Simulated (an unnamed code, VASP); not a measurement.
## Bi2Se3 in VASP and in the unnamed code

```
CELL_PARAMETERS angstrom
2.08021 1.20101 10.12523
-2.08021 1.20101 10.12523
0.00000 -2.40202 10.12523
ATOMIC_POSITIONS crystal
Bi 0.60317 0.60317 0.60317
Bi 0.39683 0.39683 0.39683
Se 0.78319 0.78319 0.78319
Se 0.00000 0.00000 0.00000
Se 0.21681 0.21681 0.21681
```

Alike in both runs: task single point; functional PBE; k mesh 6 × 6 × 6; occupations gaussian, width 0.1 eV; no spin polarisation.

|  | VASP | unnamed code |
| --- | --- | --- |
| version | VASP 6.6.1 | unnamed code |
| potentials or method | VASP PAW PBE potentials, release 64 (Bi_d, Se) | scalar-relativistic, plane waves, PAW |
| plane-wave cutoff (eV) | 500 | 420 |
| valence electrons in the cell | 48 | 78 |

```tsv
	VASP	unnamed code	unnamed code less VASP
gap on the k mesh at the Fermi level (eV)	0.51	0.52	+0.001
least direct gap on the mesh (eV)	0.51	0.52	+0.001
pressure (GPa)	0.4	0.3	-0.02
traceless stress, the component that is largest in VASP (GPa)	-0.31	-0.31	-0.005
rms of the force components (eV/Å)	0.124	0.128	+0.0046
```

Atom by atom the forces differ by 0.005 eV/Å (rms over components). VASP's potentials hold 48 valence electrons a cell and the unnamed code's 78, so a difference there can come from the potentials and not from the codes.

Spin-orbit coupling is off throughout.

Time and hardware:

|  | VASP | unnamed code |
| --- | --- | --- |
| wall time | not given | 2.8 s |
| run on | 1 core | 4 threads |
| processor | virtual AMD Turin | AMD EPYC 7R43 (Zen 3) |
| launch command | `mpirun -np 1 vasp_std > vasp.out` | `dft run input.yaml --threads 4 --pin off --max-ram 6144MiB --backend cpu --events-out ev --progress --plain --runs-dir out` |

Each run was timed once on a shared host, so it is rough. A time includes anything else that the run computed. The unnamed code was a development build.
